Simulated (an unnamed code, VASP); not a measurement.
One calculation of Sn, two programs

The input INCAR:

```
PREC     = Accurate       # precision mode
ENCUT    = 600            # plane-wave cutoff, eV
EDIFF    = 1E-7           # SCF threshold, eV
ISMEAR   = -1             # smearing method
SIGMA    = 0.1            # smearing width, eV
LREAL    = False          # projectors in reciprocal space
LASPH    = True           # aspherical terms in the spheres
NELM     = 80             # most SCF steps
ALGO     = Normal         # electronic algorithm
ISIF     = 3              # what is computed and relaxed
LWAVE    = False          # write WAVECAR
LCHARG   = False          # write CHGCAR
IBRION   = 2              # ionic algorithm
NSW      = 80             # ionic steps
EDIFFG   = -0.01          # ionic threshold
```

File KPOINTS:

```
Automatic mesh
0
Gamma
  12 12 12
```

Contents of POSCAR:

```
Sn
1.0
   -1.9137253733      1.9137253733      1.9137253733
    1.9137253733     -1.9137253733      1.9137253733
    1.9137253733      1.9137253733     -1.9137253733
Sn
1
Direct
    0.0000000000      0.0000000000      0.0000000000
```

Input for the unnamed code:

```yaml
crystal:
  lattice:
    - [-1.9137253733, 1.9137253733, 1.9137253733]
    - [1.9137253733, -1.9137253733, 1.9137253733]
    - [1.9137253733, 1.9137253733, -1.9137253733]
  atoms:
    - { symbol: Sn, position: [0.0, 0.0, 0.0] }
hamiltonian:
  xc: lda
  pseudopotentials:
    kind: paw
    paw:
      Sn: "pseudopotentials/Sn.paw"
basis:
  ecutwfc: 420
  fft_grid_basis: typed
kpoints:
  mp_grid: { grid: [12, 12, 12], shift: [0, 0, 0] }
magnetization:
  spin_polarized: false
scf:
  occupations: { method: fermi_dirac, width: 0.1 }
relax:
  max_steps: 60
  f_tol: 0.01
  cell: {}
output:
  write_density: true
  write_potential: true
  elf: true
  volumetric_format: npy
```

Alike in both runs: task relaxation of cell and atoms; functional LDA; k mesh 12 × 12 × 12; occupations fermi-dirac, width 0.1 eV; no spin polarisation.

|  | VASP | unnamed code |
| --- | --- | --- |
| version | VASP 6.6.1 | unnamed code |
| potentials or method | VASP PAW LDA potentials, release 64 (Sn_d), cutoff 600 eV | plane waves (420 eV) with PAW, scalar-relativistic |
| valence electrons in the cell | 14 | 14 |

The unnamed code gave:

| Item | Value |
| --- | --- |
| relaxed volume (Å³/atom) | 25.42 |
| relaxed cell length with the largest relative difference (Å) | 3.208 |

**Question.** What did VASP give for the same quantities?

**Answer.** Relaxed volume (Å³/atom): 25.43; relaxed cell length with the largest relative difference (Å): 3.209.

LDA's correlation is that of Perdew and Zunger in VASP and of Perdew and Wang (1992) in the unnamed code.

Time and hardware:

|  | unnamed code | VASP |
| --- | --- | --- |
| wall time | 2.7 s | not given |
| run on | 2 threads | 1 core |
| processor | Arm Neoverse V2 | Intel Xeon Platinum 8259CL (Skylake/Cascade Lake) |
| launch command | not recorded | `mpirun -np 1 vasp_std > vasp.out` |

Each run was timed once on a shared host, so it is rough. The unnamed code's time covers its whole relaxation, of 4 steps. The unnamed code was a development build.
